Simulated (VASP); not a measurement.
Write the native input for VASP 6.6.1 that does the following.

```
Task                               : single point
Functional                         : r2SCANh
Potentials or basis                : VASP PAW PBE potentials, release 64 (Cd, Se)
Cutoff                             : 440 eV
k mesh                             : 3 × 3 × 3
Occupations                        : gaussian, width 0.1 eV
Spin                               : no spin polarisation
Dipole correction                  : no
Grid for exact exchange (PRECFOCK) : Normal
Further INCAR settings             : ALGO = Normal; EDIFF = 1e-06; NBANDS = 16
Share of exact exchange            : 0.1
```

The system is CdSe.

```
Cd Se
1.0
     0.00000    3.07027    3.07027
     3.07027    0.00000    3.07027
     3.07027    3.07027    0.00000
Cd Se
1 1
Direct
  0.00000 0.00000 0.00000
  0.75000 0.75000 0.75000
```

These files were run (other wordings do the same):

POSCAR

```
CdSe
1.0
    0.0000000000      3.0702712000      3.0702712000
    3.0702712000      0.0000000000      3.0702712000
    3.0702712000      3.0702712000      0.0000000000
Cd Se
1 1
Direct
    0.0000000000      0.0000000000      0.0000000000
    0.7500000000      0.7500000000      0.7500000000
```

INCAR.step1

```
SYSTEM = CdSe
ALGO = Normal
EDIFF = 1E-5
ENCUT = 440
GGA = PE
GGA_COMPAT = .False.
ISIF = 2
ISMEAR = 0
LASPH = .True.
LREAL = .False.
LWAVE = .True.
NBANDS = 16
NELM = 120
PREC = Accurate
SIGMA = 0.1
```

INCAR.step2

```
SYSTEM = CdSe
AEXX = 0.1
ALGO = Normal
EDIFF = 1E-6
ENCUT = 440
GGA_COMPAT = .False.
ISIF = 2
ISMEAR = 0
ISTART = 1
LASPH = .True.
LCHARG = .True.
LELF = .True.
LHFCALC = .True.
LMIXTAU = .True.
LREAL = .False.
LVHAR = .True.
LWAVE = .False.
METAGGA = R2SCAN
NBANDS = 16
NELM = 120
PREC = Accurate
PRECFOCK = Normal
SIGMA = 0.1
```

KPOINTS

```
k-points
0
Gamma
  3 3 3
  0 0 0
```

Potentials or basis: VASP PAW PBE potentials, release 64 (Cd, Se).

Command:

```sh
$ cat potpaw_PBE.64/Cd/POTCAR potpaw_PBE.64/Se/POTCAR > POTCAR
$ cp INCAR.step1 INCAR
$ mpirun -np 1 vasp_std > vasp.out
$ cp INCAR.step2 INCAR
$ mpirun -np 1 vasp_std > vasp.out
```

It gave:

```yaml
Pressure: 0.2 GPa
Band_gap_on_the_k_mesh: 1.60 eV
```

Caveat: the k points lie up to 0.59 Å⁻¹ apart; the PAW data sets were made with another functional, which shifts forces and pressure a little.

Wall time 65 s on 1 thread of Intel Xeon 8481C (shared host), peak memory 0.17 GiB.
